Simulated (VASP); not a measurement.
Input of a VASP 6.6.1 run:

File INCAR:

```
PREC = Accurate
ENCUT = 520
EDIFF = 1E-7
ISMEAR = 0
SIGMA = 0.1
LREAL = Auto
LASPH = T
NELM = 80
ALGO = Normal
ISIF = 2
LWAVE = F
LCHARG = T
GGA = PE
IVDW = 12
LELF = T
LVHAR = T
NBANDS = 118
```

File KPOINTS:

```
regular mesh
0
Gamma
  3 3 3
```

POSCAR

```
W
1.0
    6.3200000000      0.0000000000      0.0000000000
    0.0000000000      6.3200000000      0.0000000000
    0.0000000000      0.0000000000      6.3200000000
W
15
Direct
    0.0016028481     -0.0024094937     -0.0008177215
    0.4966462025     -0.0025238924     -0.0008185127
    0.0017305380      0.5026299051     -0.0008764241
    0.0018215190     -0.0025363924      0.5042875000
    0.2491566456      0.2500520570      0.2516814873
    0.4967618671      0.5025878165     -0.0007718354
    0.4966871835     -0.0024299051      0.5041909810
    0.7491490506      0.2500617089      0.2517147152
    0.0015924051      0.5025352848      0.5041865506
    0.2491316456      0.7500488924      0.2516685127
    0.2491697785      0.2500718354      0.7517069620
    0.4965857595      0.5026267405      0.5042433544
    0.7491822785      0.7500446203      0.2517090190
    0.7491814873      0.2500585443      0.7517109177
    0.7491992089      0.7500724684      0.7517262658
```

Potentials or basis: VASP PAW PBE potentials, release 64 (W_sv).

Launch:

```console
$ cat potpaw_PBE.64/W_sv/POTCAR > POTCAR
$ mpirun -np 1 vasp_std > vasp.out
```

(1) Estimate the dispersion energy per atom.

(2) Predict the largest force.

(3) What does it give for the band gap on the k mesh?

(4) Estimate the pressure.

Results:

(1) -0.654 eV.

(2) 0.018 eV/Å.

(3) zero (bands 105 and 106 overlap by 0.01 eV).

(4) -6.5 GPa.

Caveat: spin-orbit coupling is left out, which moves the levels of the heavy elements.

Timing: the PBE+D3(BJ) single point behind this (15 atoms in its input) took 11 min on one MPI rank of Intel Xeon (Emerald Rapids). The host was shared with other jobs.
